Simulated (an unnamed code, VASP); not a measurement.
One calculation of In2Te2PtSe2, two programs

Contents of INCAR:

```
PREC = Accurate
ENCUT = 400
EDIFF = 1E-6
ISMEAR = 0
SIGMA = 0.04
LREAL = False
LASPH = True
NELM = 120
ALGO = Normal
ISIF = 2
LWAVE = False
LCHARG = True
LDIPOL = True
IDIPOL = 3
DIPOL = 0.5 0.5 0.495
GGA = PS
LELF = True
LVHAR = True
LVACPOTAV = True
NBANDS = 39
GGA_COMPAT = False
NELMDL = -8
```

Contents of KPOINTS:

```
Automatic mesh
0
Gamma
  12 12 1
```

Contents of POSCAR:

```
In2Te2PtSe2
1.0
    3.9535531859      0.0000000000      0.0000000000
   -1.9767765929      3.4238774942      0.0000000000
    0.0000000000      0.0000000000     26.3400000000
Te Pt Se In
2 1 2 2
Direct
    0.3333333333      0.6666666667      0.2909757813
    0.6666666667      0.3333333333      0.3957208008
    0.0000000000      0.0000000000      0.3435023262
    0.0000000000      0.0000000000      0.5069402701
    0.0000000000      0.0000000000      0.7110332098
    0.6666666667      0.3333333333      0.5567454049
    0.6666666667      0.3333333333      0.6616729435
```

Input for the unnamed code:

```yaml
crystal:
  lattice:
    - [3.9535531859, 0.0, 0.0]
    - [-1.9767765929, 3.4238774942, 0.0]
    - [0.0, 0.0, 26.34]
  atoms:
    - { symbol: Te, position: [0.3333333333, 0.6666666667, 0.2909757813] }
    - { symbol: Pt, position: [0.0, 0.0, 0.3435023262] }
    - { symbol: Te, position: [0.6666666667, 0.3333333333, 0.3957208008] }
    - { symbol: Se, position: [0.0, 0.0, 0.5069402701] }
    - { symbol: In, position: [0.6666666667, 0.3333333333, 0.5567454049] }
    - { symbol: In, position: [0.6666666667, 0.3333333333, 0.6616729435] }
    - { symbol: Se, position: [0.0, 0.0, 0.7110332098] }
basis:
  ecutwfc: 420
kpoints:
  mp_grid: { grid: [12, 12, 1] }
hamiltonian:
  xc: pbesol
  pseudopotentials: { kind: paw, paw: { folder: soft_1 } }
scf:
  occupations: { method: gaussian, width: 0.04 }
  n_extra_bands: 8
  max_iter: 160
output:
  forces: true
  eigenvalues: true
  write_density: true
  write_potential: true
  elf: true
  volumetric_format: npy
efield:
  axis: 3
  dipole_correction: true
```

Alike in both runs: task single point; functional PBEsol; k mesh 12 × 12 × 1; occupations gaussian, width 0.04 eV; no spin polarisation.

|  | VASP | unnamed code |
| --- | --- | --- |
| version | VASP 6.6.1 | unnamed code |
| potentials or method | VASP PAW PBE potentials, release 64 (Te, Pt, Se, In_d), cutoff 400 eV | scalar-relativistic, plane waves, PAW |
| valence electrons in the cell | 60 | 108 |

|  | VASP | unnamed code | unnamed code less VASP |
| --- | --- | --- | --- |
| gap on the k mesh at the Fermi level (eV) | 0.66 | 0.67 | +0.003 |
| least direct gap on the mesh (eV) | 0.97 | 0.97 | -0.001 |
| rms of the force components (eV/Å) | 0.026 | 0.023 | -0.0026 |

VASP's potentials were made for PBE, not for PBEsol, and the unnamed code warns of the same on its side. The functional is the same, so the differences come from potentials, cutoffs and numerics. VASP's potentials hold 60 valence electrons a cell and the unnamed code's 108, so a difference there can come from the potentials and not from the codes. The unnamed code's warnings: xc potential rough in thin density.

Spin-orbit coupling is off throughout.

Time and hardware:

- unnamed code: 29 s of wall time on 2 threads of an Arm Neoverse V2, started by `dft run input.yaml --threads 2 --pin off --max-ram 5120MiB --backend cpu --events-out ev --progress --plain --runs-dir out`.

Each run was timed once on a host shared with other jobs, which can slow it. A run may also have computed things that aren't shown. The unnamed code was a development build.
